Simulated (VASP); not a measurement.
# Hf2As3 (Pm-3m) in VASP: notebook

The runs below take Hf2As3 through single point, relaxation of cell and atoms, with PBE.

Program: VASP 6.6.1. These are calculated values, not measurements. Logs are shortened: lines on timing, memory, paths and dates and some standing lists are left out, and cuts for length are marked.

## Step 1: The cell of the first run

It takes space group Pm-3m (No. 221, cubic). Conventional cell: a = 4.810 Å, b = 4.810 Å, c = 4.810 Å, α = 90.00°, β = 90.00°, γ = 90.00°. Hf (site symmetry m-3m) has 12 As at 3.40 Å and 8 Hf at 4.17 Å within 4.5 Å. Hf (site symmetry m-3m) has 6 As at 2.40 Å within 3.2 Å. Within 3.2 Å of As (site symmetry 4/mmm) lie 2 Hf at 2.40 Å.

The cell was generated, and may not be a known phase.

## Step 2: Single point, PBE

Input file INCAR:

```
PREC = Accurate
ENCUT = 500
EDIFF = 1E-6
ISMEAR = 0
SIGMA = 0.1
LREAL = F
LASPH = T
NELM = 120
ALGO = Normal
ISIF = 2
LWAVE = F
LCHARG = T
GGA = PE
LELF = T
LVHAR = T
NBANDS = 26
GGA_COMPAT = F
```

Input file KPOINTS:

```
Automatic mesh
0
Gamma
  4 4 4
```

Input file POSCAR:

```
Hf2As3
1.0
    4.8096981000      0.0000000000      0.0000000000
    0.0000000000      4.8096981000      0.0000000000
    0.0000000000      0.0000000000      4.8096981000
Hf As
2 3
Direct
    0.0000000000      0.0000000000      0.0000000000
    0.5000000000      0.5000000000      0.5000000000
    0.0000000000      0.5000000000      0.5000000000
    0.5000000000      0.0000000000      0.5000000000
    0.5000000000      0.5000000000      0.0000000000
```

Potentials or basis: VASP PAW PBE potentials, release 64 (Hf_pv, As).

Command:

```sh
> cat potpaw_PBE.64/Hf_pv/POTCAR potpaw_PBE.64/As/POTCAR > POTCAR
> mpirun -np 1 vasp_std > vasp.out
```

OUTCAR:

```text
PREC = Accurate
   ENCUT = 500
   EDIFF = 1E-6
   ISMEAR = 0
   LREAL = F
   LASPH = T
   NELM = 120
   ISIF = 2
   GGA = PE

 ion  position               nearest neighbor table
   1  0.000  0.000  0.000-
   2  0.500  0.500  0.500-   3 2.40   4 2.40   5 2.40   5 2.40   4 2.40   3 2.40
   3  0.000  0.500  0.500-   2 2.40   2 2.40
   4  0.500  0.000  0.500-   2 2.40   2 2.40
   5  0.500  0.500  0.000-   2 2.40   2 2.40

  LATTYP: Found a simple cubic cell.
 ALAT       =     4.8096981000

  Lattice vectors:

 A1 = (   4.8096981000,   0.0000000000,   0.0000000000)
 A2 = (   0.0000000000,   4.8096981000,   0.0000000000)
 A3 = (   0.0000000000,   0.0000000000,   4.8096981000)

Analysis of symmetry for initial positions (statically):
=====================================================================
 Subroutine PRICEL returns:
 Original cell was already a primitive cell.

 Routine SETGRP: Setting up the symmetry group for a
 simple cubic supercell.

 Subroutine GETGRP returns: Found 48 space group operations
 (whereof 48 operations were pure point group operations)
 out of a pool of 48 trial point group operations.

The static configuration has the point symmetry O_h .

Analysis of symmetry for dynamics (positions and initial velocities):
=====================================================================
 Subroutine PRICEL returns:
 Original cell was already a primitive cell.

 Routine SETGRP: Setting up the symmetry group for a
 simple cubic supercell.

 Subroutine GETGRP returns: Found 48 space group operations
 (whereof 48 operations were pure point group operations)
 out of a pool of 48 trial point group operations.

The dynamic configuration has the point symmetry O_h .

 Subroutine INISYM returns: Found 48 space group operations
 (whereof 48 operations are pure point group operations),
 and found     1 'primitive' translations

----------------------------------------------------------------------------------------

                                     Primitive cell

  volume of cell :     111.2637

  direct lattice vectors                    reciprocal lattice vectors
     4.809698100  0.000000000  0.000000000     0.207913258  0.000000000  0.000000000
     0.000000000  4.809698100  0.000000000     0.000000000  0.207913258  0.000000000
     0.000000000  0.000000000  4.809698100     0.000000000  0.000000000  0.207913258

  length of vectors
     4.809698100  4.809698100  4.809698100     0.207913258  0.207913258  0.207913258

  position of ions in fractional coordinates (direct lattice)
     0.000000000  0.000000000  0.000000000
     0.500000000  0.500000000  0.500000000
     0.000000000  0.500000000  0.500000000
     0.500000000  0.000000000  0.500000000
     0.500000000  0.500000000  0.000000000

  ion indices of the primitive-cell ions
   primitive index   ion index
                 1           1
                 2           2
                 3           3
                 4           4
                 5           5

----------------------------------------------------------------------------------------

 KPOINTS: Automatic mesh

Automatic generation of k-mesh.
 Grid dimensions read from file:
 generate k-points for:    4    4    4

 Generating k-lattice:

  Cartesian coordinates                     Fractional coordinates (reciprocal lattice)
     0.051978314  0.000000000  0.000000000     0.250000000  0.000000000  0.000000000
     0.000000000  0.051978314  0.000000000     0.000000000  0.250000000  0.000000000
     0.000000000  0.000000000  0.051978314     0.000000000  0.000000000  0.250000000

  Length of vectors
     0.051978314  0.051978314  0.051978314

  Shift w.r.t. Gamma in fractional coordinates (k-lattice)
     0.000000000  0.000000000  0.000000000

 Subroutine IBZKPT returns following result:
 ===========================================

 Found     10 irreducible k-points:

 Following reciprocal coordinates:
            Coordinates               Weight
  0.000000  0.000000  0.000000      1.000000
  0.250000  0.000000  0.000000      6.000000
  0.500000  0.000000  0.000000      3.000000
  0.250000  0.250000  0.000000     12.000000
  0.500000  0.250000  0.000000     12.000000
  0.500000  0.500000  0.000000      3.000000
  0.250000  0.250000  0.250000      8.000000
  0.500000  0.250000  0.250000     12.000000
  0.500000  0.500000  0.250000      6.000000
  0.500000  0.500000  0.500000      1.000000
   k-points           NKPTS =     10   k-points in BZ     NKDIM =     10   number of bands    NBANDS=     26
   number of dos      NEDOS =    301   number of ions     NIONS =      5
   total plane-waves  NPLWV =  46656
   dimension x,y,z NGX =    36 NGY =   36 NGZ =   36
   dimension x,y,z NGXF=    72 NGYF=   72 NGZF=   72
   ions per type =               2   3
   NGX,Y,Z   is equivalent  to a cutoff of  12.44, 12.44, 12.44 a.u.
   NGXF,Y,Z  is equivalent  to a cutoff of  24.89, 24.89, 24.89 a.u.
 SYSTEM =  unknown system
   PREC   = accura    normal or accurate (medium, high low for compatibility)
   ISTART =      0    job   : 0-new  1-cont  2-samecut
   ICHARG =      2    charge: 1-file 2-atom 10-const
   ISPIN  =      1    spin polarized calculation?
   LNONCOLLINEAR =      F non collinear calculations
   LSORBIT =      F    spin-orbit coupling
   LASPH  =      T    aspherical Exc in radial PAW
   ENCUT  =  500.0 eV  36.75 Ry    6.06 a.u.   8.77  8.77  8.77*2*pi/ulx,y,z
   NELM   =    120;   NELMIN=  2; NELMDL= -5     # of ELM steps
   EDIFF  = 0.1E-05   stopping-criterion for ELM
   LREAL  =      F    real-space projection
   EDIFFG = 0.1E-04   stopping-criterion for IOM
   NSW    =      0    number of steps for IOM
   IBRION =     -1    ionic relax: 0-MD 1-quasi-New 2-CG
   NFREE  =      0    steps in history (QN), initial steepest desc. (CG)
   ISIF   =      2    stress and relaxation
   ISYM   =      2    0-nonsym 1-usesym 2-fastsym
   POTIM  = 0.5000    time-step for ionic-motion
   TEBEG  =    0.0;   TEEND  =   0.0 temperature during run
   PSTRESS=    0.0 pullay stress
   NELECT =      35.0000    total number of electrons
   NUPDOWN=      -1.0000    fix difference up-down
   EMIN   =  10.00;   EMAX   =-10.00  energy-range for DOS
   EFERMI =   0.00;   METHOD = LEGACY
   ISMEAR =     0;   SIGMA  =   0.10  broadening in eV -4-tet -1-fermi 0-gaus
   EFERMI_NEDOS =   21; number of points for ismear=-14 and -15
   IALGO  =     38    algorithm
   IMIX   =      4    mixing-type and parameters
     AMIX     =   0.40;   BMIX     =  1.00
     AMIX_MAG =   1.60;   BMIX_MAG =  1.00
  volume/ion in A,a.u.               =      22.25       150.17
  Fermi-wavevector in a.u.,A,eV,Ry     =   1.113388  2.103997 16.866215  1.239632
  Thomas-Fermi vector in A             =   2.249972
   LORBIT       =      0    0 simple, 1 ext, 2 COOP (PROOUT), +10 PAW based schemes
   GGA     = PE    functional components
   LHFCALC =     F    Hartree Fock is set to
   AEXX    =    0.0000 exact exchange contribution
   IVDW    =     0    specifies the selected vdW correction
   LEPSILON=     F    determine dielectric tensor
   LRPA    =     F    only Hartree local field effects (RPA)
 non-spin polarized calculation
 Gauss-broadening in eV      SIGMA  =   0.10
  energy-cutoff  :      500.00
  volume of cell :      111.26
 maximum number of plane-waves:      2872
 NGX is ok and might be reduce to    36

 number of electron      35.0000001 magnetization

 Free energy of the ion-electron system (eV)
  ---------------------------------------------------
  ext. energy  EPLUGINS =         0.00000000
  ---------------------------------------------------
  free energy    TOTEN  =       -31.30221375 eV

  energy without entropy =      -31.27461474  energy(sigma->0) =      -31.28841424

 E-fermi :   4.7693     XC(G=0): -10.3801

 val. band max:        4.7348303513   @ k =   0.2500   0.2500   0.0000
 cond. band min:       4.8135880762   @ k =   0.0000   0.0000   0.0000
 fundamental gap:      0.0787577249
 Fermi energy:         4.7693070869

 k-point     1 :       0.0000    0.0000    0.0000
  band No.  band energies     occupation
      1     -27.8869      2.00000
      2     -27.8869      2.00000
      3     -27.8869      2.00000
      4     -25.1707      2.00000
      5     -25.1707      2.00000
      6     -25.1707      2.00000
[... 18 lines left out ...]
     25       6.5757      0.00000
     26       6.5757      0.00000

 k-point     2 :       0.2500    0.0000    0.0000
  band No.  band energies     occupation
      1     -27.8883      2.00000
      2     -27.8867      2.00000
      3     -27.8867      2.00000
      4     -25.1737      2.00000
      5     -25.1699      2.00000
      6     -25.1699      2.00000
[... 18 lines left out ...]
     25       6.6827      0.00000
     26       8.0116      0.00000

 k-point     3 :       0.5000    0.0000    0.0000
  band No.  band energies     occupation
      1     -27.8897      2.00000
      2     -27.8866      2.00000
      3     -27.8866      2.00000
      4     -25.1766      2.00000
      5     -25.1691      2.00000
      6     -25.1691      2.00000
[... 18 lines left out ...]
     25       7.7924      0.00000
     26       8.7763      0.00000

 k-point     4 :       0.2500    0.2500    0.0000
  band No.  band energies     occupation
      1     -27.8882      2.00000
      2     -27.8881      2.00000
      3     -27.8866      2.00000
      4     -25.1729      2.00000
      5     -25.1726      2.00000
      6     -25.1690      2.00000
[... 18 lines left out ...]
     25       7.7983      0.00000
     26       8.1772      0.00000

 k-point     5 :       0.5000    0.2500    0.0000
  band No.  band energies     occupation
      1     -27.8896      2.00000
      2     -27.8880      2.00000
      3     -27.8864      2.00000
      4     -25.1756      2.00000
      5     -25.1718      2.00000
      6     -25.1682      2.00000
[... 18 lines left out ...]
     25       8.5952      0.00000
     26       9.2109      0.00000

 k-point     6 :       0.5000    0.5000    0.0000
  band No.  band energies     occupation
      1     -27.8895      2.00000
      2     -27.8895      2.00000
      3     -27.8863      2.00000
      4     -25.1745      2.00000
      5     -25.1745      2.00000
      6     -25.1673      2.00000
[... 18 lines left out ...]
     25       8.5401      0.00000
     26       9.9048      0.00000

 k-point     7 :       0.2500    0.2500    0.2500
  band No.  band energies     occupation
      1     -27.8880      2.00000
      2     -27.8880      2.00000
      3     -27.8880      2.00000
      4     -25.1719      2.00000
      5     -25.1718      2.00000
      6     -25.1718      2.00000
[... 18 lines left out ...]
     25       8.3372      0.00000
     26       8.3675      0.00000

 k-point     8 :       0.5000    0.2500    0.2500
  band No.  band energies     occupation
      1     -27.8894      2.00000
      2     -27.8879      2.00000
      3     -27.8878      2.00000
      4     -25.1747      2.00000
      5     -25.1710      2.00000
      6     -25.1709      2.00000
[... 18 lines left out ...]
     25       7.4620      0.00000
     26       8.9857      0.00000

 k-point     9 :       0.5000    0.5000    0.2500
  band No.  band energies     occupation
      1     -27.8893      2.00000
      2     -27.8893      2.00000
      3     -27.8877      2.00000
      4     -25.1737      2.00000
      5     -25.1737      2.00000
      6     -25.1701      2.00000
[... 18 lines left out ...]
     25       8.8355      0.00000
     26       8.9513      0.00000

 k-point    10 :       0.5000    0.5000    0.5000
  band No.  band energies     occupation
      1     -27.8891      2.00000
      2     -27.8891      2.00000
      3     -27.8891      2.00000
      4     -25.1729      2.00000
      5     -25.1729      2.00000
      6     -25.1729      2.00000
[... 18 lines left out ...]
     25       8.8355      0.00000
     26       8.8355      0.00000

------------------------ aborting loop because EDIFF is reached ----------------------------------------

  FORCE on cell =-STRESS in cart. coord.  units (eV):
  Direction    XX          YY          ZZ          XY          YZ          ZX
  --------------------------------------------------------------------------------------
  -------------------------------------------------------------------------------------
  Total        9.0065578      9.0065578      9.0065578     -0.0000000     -0.0000000      0.0000000
  in kB      129.6928317    129.6928317    129.6928317     -0.0000000     -0.0000000      0.0000000
  external PRESSURE =     129.6928317 kB  Pullay stress =       0.0000000 kB

 VOLUME and BASIS-vectors are now :
 -----------------------------------------------------------------------------
  energy-cutoff  :      500.00
  volume of cell :      111.26
      direct lattice vectors                 reciprocal lattice vectors
     4.809698100  0.000000000  0.000000000     0.207913258  0.000000000  0.000000000
     0.000000000  4.809698100  0.000000000     0.000000000  0.207913258  0.000000000
     0.000000000  0.000000000  4.809698100     0.000000000  0.000000000  0.207913258

 POSITION                                       TOTAL-FORCE (eV/Angst)
 -----------------------------------------------------------------------------------
      0.00000      0.00000      0.00000         0.000000      0.000000      0.000000
      2.40485      2.40485      2.40485         0.000000      0.000000      0.000000
      0.00000      2.40485      2.40485         0.000000      0.000000      0.000000
      2.40485      0.00000      2.40485         0.000000      0.000000      0.000000
      2.40485      2.40485      0.00000         0.000000      0.000000      0.000000
 -----------------------------------------------------------------------------------
    total drift:                                0.000000      0.000000      0.000000

  FREE ENERGIE OF THE ION-ELECTRON SYSTEM (eV)
  ---------------------------------------------------
  free  energy   TOTEN  =       -31.3022137460 eV

  energy  without entropy=      -31.2746147433  energy(sigma->0) =      -31.28841424
```

Run time: 31 s. Hardware: 1 thread of Intel Xeon 8481C, shared host; peak memory 0.21 GiB.

What came out:

| Quantity | Value |
| --- | --- |
| Free energy | -31.3022 eV |
| Pressure | 13.0 GPa |
| Band gap on the k mesh | zero (an odd number of electrons rules out a gap without spin polarisation) |

Caveat: the cell stands under pressure; spin-orbit coupling is left out, which moves the levels of the heavy elements; an odd number of electrons without spin polarisation forces a metal; a magnetic or distorted state may lie lower.

## Step 3: Relaxation of cell and atoms, PBE

Input file INCAR:

```
SYSTEM = Hf2As3
PREC     = Accurate       ! precision mode
ENCUT    = 500            ! plane-wave cutoff, eV
EDIFF    = 1E-7           ! SCF threshold, eV
ISMEAR   = 0              ! smearing method
SIGMA    = 0.1            ! smearing width, eV
LREAL    = .False.        ! projectors in reciprocal space
LASPH    = .True.         ! aspherical terms in the spheres
NELM     = 120            ! most SCF steps
ALGO     = Normal         ! electronic algorithm
ISIF     = 3              ! what is computed and relaxed
LWAVE    = .False.        ! write WAVECAR
LCHARG   = .False.        ! write CHGCAR
GGA      = PE             ! functional
IBRION   = 2              ! ionic algorithm
NSW      = 90             ! ionic steps
EDIFFG   = -0.04          ! ionic threshold
GGA_COMPAT= .False.      
NELMIN   = 4
```

Input file KPOINTS:

```
Automatic mesh
0
Gamma
  4 4 4
  0 0 0
```

POSCAR is that of step 2.

Potentials or basis: VASP PAW PBE potentials, release 64 (Hf_pv, As).

Command:

```sh
> cat potpaw_PBE.64/Hf_pv/POTCAR potpaw_PBE.64/As/POTCAR > POTCAR
> mpirun -np 1 vasp_std > vasp.out
```

It used 93 s of CPU time on 1 thread of Intel Xeon 8481C, on a shared host.

Results (log left out):

| Property | Result |
| --- | --- |
| Free energy | -31.8870 eV |
| Relaxed volume | 25.50 Å³/atom |
| Relaxed cell | a = 5.033 Å, b = 5.033 Å, c = 5.033 Å, α = 90.00°, β = 90.00°, γ = 90.00° |
| Space group after relaxing (to 0.1 Å) | Pm-3m (No. 221) |
| Energy gained by relaxing | 117.0 meV/atom |
| Ionic steps | 3 |
| Pressure after relaxing | -0.1 GPa |
| Band gap on the k mesh | zero (an odd number of electrons rules out a gap without spin polarisation) |

The path:
| step | energy change (eV) | largest force (eV/Å) | pressure (GPa) | volume (Å³) |
| --- | --- | --- | --- | --- |
| 1 | 0.0000 | 0.0000 | 12.97 | 111.26 |
| 2 | -0.2209 | 0.0000 | -6.72 | 142.87 |
| 3 | -0.5848 | 0.0000 | -0.13 | 127.51 |

Final structure:
```cif
data_structure
_symmetry_space_group_name_H-M 'P 1'
_symmetry_Int_Tables_number 1
_cell_length_a 5.0333
_cell_length_b 5.0333
_cell_length_c 5.0333
_cell_angle_alpha 90.000
_cell_angle_beta 90.000
_cell_angle_gamma 90.000
_cell_volume 127.51
loop_
_atom_site_label
_atom_site_type_symbol
_atom_site_fract_x
_atom_site_fract_y
_atom_site_fract_z
_atom_site_occupancy
Hf1 Hf 0.00000 0.00000 0.00000 1
Hf2 Hf 0.50000 0.50000 0.50000 1
As1 As 0.00000 0.50000 0.50000 1
As2 As 0.50000 0.00000 0.50000 1
As3 As 0.50000 0.50000 0.00000 1
```

Levels at points of the mesh, in eV from the Fermi level:
| k point | band 14 | band 15 | band 16 | band 17 | band 18 | band 19 | band 20 | band 21 |
| --- | --- | --- | --- | --- | --- | --- | --- | --- |
| (0.00, 0.00, 0.00) | -0.18 | -0.18 | -0.18 | -0.17 | -0.17 | -0.17 | 0.05 | 0.05 |
| (0.50, 0.00, 0.00) | -2.37 | -2.37 | -2.00 | 0.33 | 0.33 | 0.43 | 0.78 | 0.78 |
| (0.50, 0.50, 0.00) | -2.68 | -1.61 | -1.61 | -1.17 | 0.33 | 0.35 | 0.84 | 1.54 |
| (0.50, 0.50, 0.50) | -2.85 | -2.85 | -1.25 | 0.77 | 0.77 | 0.77 | 0.91 | 0.91 |

Caveat: the highest band is partly filled, so the run has too few bands; spin-orbit coupling is left out, which moves the levels of the heavy elements; an odd number of electrons without spin polarisation forces a metal; a magnetic or distorted state may lie lower.

The gap in the log of VASP goes by the Fermi energy; the results here count the filled bands.